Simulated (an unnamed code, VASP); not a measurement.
## Sn2C: VASP beside the unnamed code

INCAR

```
SYSTEM = Sn2C
PREC = Accurate
ENCUT = 600
EDIFF = 1E-7
ISMEAR = 0
SIGMA = 0.1
LREAL = .False.
LASPH = .True.
NELM = 60
ALGO = Normal
ISIF = 3
LWAVE = .False.
LCHARG = .False.
GGA = PE
IBRION = 2
NSW = 100
EDIFFG = -0.01
```

The input KPOINTS:

```
regular mesh
0
Gamma
  12 12 4
  0 0 0
```

File POSCAR:

```
Sn2C
1.0
    3.5474449076      0.0000000000      0.0000000000
   -1.7737224538      3.0721774085      0.0000000000
    0.0000000000      0.0000000000     11.5031038978
Sn C
4 2
Direct
    0.3333333333      0.6666666667      0.1579753747
    0.6666666667      0.3333333333      0.8420246253
    0.6666666667      0.3333333333      0.3894083382
    0.3333333333      0.6666666667      0.6105916618
    0.0000000000      0.0000000000      0.0600603392
    0.0000000000      0.0000000000      0.9399396608
```

Input for the unnamed code:

```yaml
crystal:
  lattice:
    - [3.5474449076, 0.0, 0.0]
    - [-1.7737224538, 3.0721774085, 0.0]
    - [0.0, 0.0, 11.5031038978]
  atoms:
    - { symbol: Sn, position: [0.3333333333, 0.6666666667, 0.1579753747] }
    - { symbol: Sn, position: [0.6666666667, 0.3333333333, 0.8420246253] }
    - { symbol: Sn, position: [0.6666666667, 0.3333333333, 0.3894083382] }
    - { symbol: Sn, position: [0.3333333333, 0.6666666667, 0.6105916618] }
    - { symbol: C, position: [0.0, 0.0, 0.0600603392] }
    - { symbol: C, position: [0.0, 0.0, 0.9399396608] }
basis:
  ecutwfc: 420
kpoints:
  mp_grid: { grid: [12, 12, 4] }
hamiltonian:
  xc: pbe
scf:
  occupations: { method: gaussian, width: 0.1 }
output:
  forces: true
  stress: true
  eigenvalues: true
relax:
  adjacent_minimum: "off"
  f_tol: 0.01
  max_steps: 80
  cell: { stress_tol: 0.05 }
```

Alike in both runs: task relaxation of cell and atoms; functional PBE; k mesh 12 × 12 × 4; occupations gaussian, width 0.1 eV; no spin polarisation.

|  | VASP | unnamed code |
| --- | --- | --- |
| version | VASP 6.6.1 | unnamed code |
| potentials or method | VASP PAW PBE potentials, release 64 (Sn_d, C) | scalar-relativistic, plane waves, PAW |
| plane-wave cutoff (eV) | 600 | 420 |
| valence electrons in the cell | 64 | 64 |

The unnamed code gave:

- gap on the k mesh at the Fermi level, each at its own relaxed structure (eV): none
- relaxed volume (Å³/atom): 20.88
- relaxed length of the cell vector where the two differ most in proportion (Å): 11.886

Task: Estimate VASP's values.

Result: gap on the k mesh at the Fermi level, each at its own relaxed structure (eV): none; relaxed volume (Å³/atom): 20.86; relaxed length of the cell vector where the two differ most in proportion (Å): 11.874.

A gap of «none» marks a metal or a gap that the smearing closes.

Time and hardware:

- unnamed code: 169 s of wall time on 1 thread of an Intel Xeon Platinum 8259CL (Skylake/Cascade Lake), started by `dft run input.yaml --threads 1 --pin off --max-ram 2560MiB --backend cpu --events-out ev --progress --plain --runs-dir out`.

Each time is that of a single run on a shared host, so it is rough. The unnamed code's time covers its whole relaxation, of 9 steps. The unnamed code was a development build. These times show the scale of the cost.
